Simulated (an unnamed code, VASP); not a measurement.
AgBr: VASP beside the unnamed code

Contents of INCAR:

```
ALGO = Normal
EDIFF = 1E-7
EDIFFG = -0.002
ENCUT = 500
GGA = PE
GGA_COMPAT = False
IBRION = 2
ISIF = 3
ISMEAR = 0
LASPH = True
LCHARG = False
LREAL = False
LWAVE = False
NELM = 120
NELMIN = 4
NSW = 100
PREC = Accurate
SIGMA = 0.02
```

Contents of KPOINTS:

```
k-points
0
Gamma
  8 8 8
```

POSCAR

```
AgBr
1.0
    0.0000000000      2.8701500000      2.8701500000
    2.8701500000      0.0000000000      2.8701500000
    2.8701500000      2.8701500000      0.0000000000
Ag Br
1 1
Direct
    0.0000000000      0.0000000000      0.0000000000
    0.5000000000      0.5000000000      0.5000000000
```

Input for the unnamed code:

```yaml
crystal:
  lattice:
    - [0.0, 2.87015, 2.87015]
    - [2.87015, 0.0, 2.87015]
    - [2.87015, 2.87015, 0.0]
  atoms:
    - { symbol: Ag, position: [0.0, 0.0, 0.0] }
    - { symbol: Br, position: [0.5, 0.5, 0.5] }
basis:
  ecutwfc: 420
kpoints:
  mp_grid: { grid: [8, 8, 8] }
hamiltonian:
  xc: pbe
scf:
  occupations: { method: gaussian, width: 0.02 }
  mixing: { beta: 0.2 }
  n_extra_bands: 16
output:
  forces: true
  stress: true
  eigenvalues: true
relax:
  adjacent_minimum: "off"
  f_tol: 0.002
  max_steps: 80
  cell: { stress_tol: 0.02 }
```

Alike in both runs: task relaxation of cell and atoms; functional PBE; k mesh 8 × 8 × 8; occupations gaussian, width 0.02 eV; no spin polarisation.

```csv
,VASP,unnamed code
version,VASP 6.6.1,unnamed code
potentials or method,"VASP PAW PBE potentials, release 64 (Ag, Br)","scalar-relativistic, plane waves, PAW"
plane-wave cutoff (eV),500,420
valence electrons in the cell,18,26
```

|  | VASP | unnamed code | unnamed code less VASP |
| --- | --- | --- | --- |
| gap on the k mesh at the Fermi level, each at its own relaxed structure (eV) | 0.69 | 0.69 | +0.001 |
| relaxed volume (Å³/atom) | 24.89 | 24.92 | +0.026 |
| relaxed length of the cell vector where the two differ most in proportion (Å) | 4.129 | 4.131 | +0.0014 |

VASP's potentials hold 18 valence electrons a cell and the unnamed code's 26, so a difference there can come from the potentials and not from the codes.

Cost of the runs:

|  | VASP | unnamed code |
| --- | --- | --- |
| wall time | not given | 6.2 s |
| run on | 1 core | 1 thread |
| processor | AMD EPYC 7R13 (Zen 3) | AMD EPYC 7R43 (Zen 3) |
| launch command | `mpirun -np 1 vasp_std > vasp.out` | `dft run input.yaml --threads 1 --pin off --max-ram 3072MiB --backend cpu --events-out ev --progress --plain --runs-dir out` |

Each run was timed once on a host shared with other jobs, which can slow it. The unnamed code's time covers its whole relaxation, of 5 steps. The unnamed code was a development build. These times show the scale of the cost.
